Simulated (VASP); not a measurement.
Set up this calculation in VASP 6.6.1, as the native input.

* Task: single point
* Functional: r2SCAN
* Potentials or basis: VASP PAW PBE potentials, release 64 (Li_sv)
* Cutoff: 830 eV
* k mesh: 18 × 18 × 18
* Occupations: gaussian, width 0.15 eV
* Spin: no spin polarisation
* Dipole correction: no
* Further INCAR settings: ALGO = Normal; EDIFF = 1e-06; NBANDS = 8

The system is Li.

```xyz
1
Lattice="0.0000 2.2020 2.3011 2.2020 0.0000 2.3011 2.2020 2.2020 0.0000" Properties=species:S:1:pos:R:3 pbc="T T T"
Li    0.0000    0.0000    0.0000
```

This cell differs from its parent crystal: strain +0.0450 x Voigt [0, 0, 1, 0, 0, 0].

These files were run (other wordings do the same):

POSCAR

```
Li
1.0
    0.0000000000      2.2020000000      2.3010900000
    2.2020000000      0.0000000000      2.3010900000
    2.2020000000      2.2020000000      0.0000000000
Li
1
Direct
    0.0000000000      0.0000000000      0.0000000000
```

INCAR.step1

```
PREC = Accurate
ENCUT = 830
ISMEAR = 0
SIGMA = 0.15
LREAL = F
LASPH = T
NELM = 120
NBANDS = 8
GGA = PE
ALGO = Normal
EDIFF = 1E-5
LWAVE = T
LCHARG = F
GGA_COMPAT = F
```

INCAR.step2

```
PREC = Accurate
ENCUT = 830
EDIFF = 1E-6
ISMEAR = 0
SIGMA = 0.15
LREAL = F
LASPH = T
NELM = 120
ALGO = Normal
ISIF = 2
LWAVE = F
LCHARG = F
METAGGA = R2SCAN
LMIXTAU = T
NBANDS = 8
ISTART = 1
GGA_COMPAT = F
```

KPOINTS

```
regular mesh
0
Gamma
  18 18 18
```

Potentials or basis: VASP PAW PBE potentials, release 64 (Li_sv).

Command:

```sh
$ cat potpaw_PBE.64/Li_sv/POTCAR > POTCAR
$ cp INCAR.step1 INCAR
$ mpirun -np 1 vasp_std > vasp.out
$ cp INCAR.step2 INCAR
$ mpirun -np 1 vasp_std > vasp.out
```

It gave:

```
Pressure               : -0.8 GPa
Band gap on the k mesh : zero (an odd number of electrons rules out a gap without spin polarisation)
```

Caveat: the cell differs from its parent crystal (strain +0.0450 x Voigt [0, 0, 1, 0, 0, 0]); the PAW data sets were made with another functional, which shifts forces and pressure a little.

Run time: 17 min on 1 thread of Oxide Virtual Turin-like Processor (shared host), peak memory 0.23 GiB.
